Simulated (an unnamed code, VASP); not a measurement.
**One calculation of KCdCO3F, two programs**

```
K Cd C O F
1.0
     5.13240    0.00000    0.00000
    -2.56620    4.44479    0.00000
     0.00000    0.00000    4.43240
K Cd C O F
1 1 1 3 1
Direct
  0.00000 0.00000 0.00000
  0.66667 0.33333 0.50000
  0.33333 0.66667 0.50000
  0.19250 0.38500 0.50000
  0.19250 0.80750 0.50000
  0.61500 0.80750 0.50000
  0.66667 0.33333 0.00000
```

Alike in both runs: task relaxation of cell and atoms; functional PBE; k mesh 6 × 6 × 4; occupations gaussian, width 0.1 eV; no spin polarisation.

```csv
,VASP,unnamed code
version,VASP 6.6.1,unnamed code
potentials or method,"VASP PAW PBE potentials, release 64 (K_sv, Cd, C, O, F)","scalar-relativistic, plane waves, PAW"
plane-wave cutoff (eV),600,420
valence electrons in the cell,50,58
```

```csv
,VASP,unnamed code,unnamed code less VASP
"gap on the k mesh at the Fermi level, each at its own relaxed structure (eV)",1.73,1.78,+0.049
relaxed volume (Å³/atom),14.71,14.61,-0.098
relaxed length of the cell vector where the two differ most in proportion (Å),4.501,4.482,-0.0191
```

VASP's potentials hold 50 valence electrons a cell and the unnamed code's 58, so a difference there can come from the potentials and not from the codes.

Noted on VASP's run: the standard files for N, O and F lose accuracy on very short bonds.

Run times:

- unnamed code: 31 s of wall time on 1 thread of an Intel Xeon Platinum 8375C (Ice Lake), started by `dft run input.yaml --threads 1 --pin off --max-ram 3072MiB --backend cpu --events-out ev --progress --plain --runs-dir out`.

Each run was timed once on a shared host, so it is rough. The unnamed code's time covers its whole relaxation, of 5 steps. The unnamed code was a development build. These times show the scale of the cost.
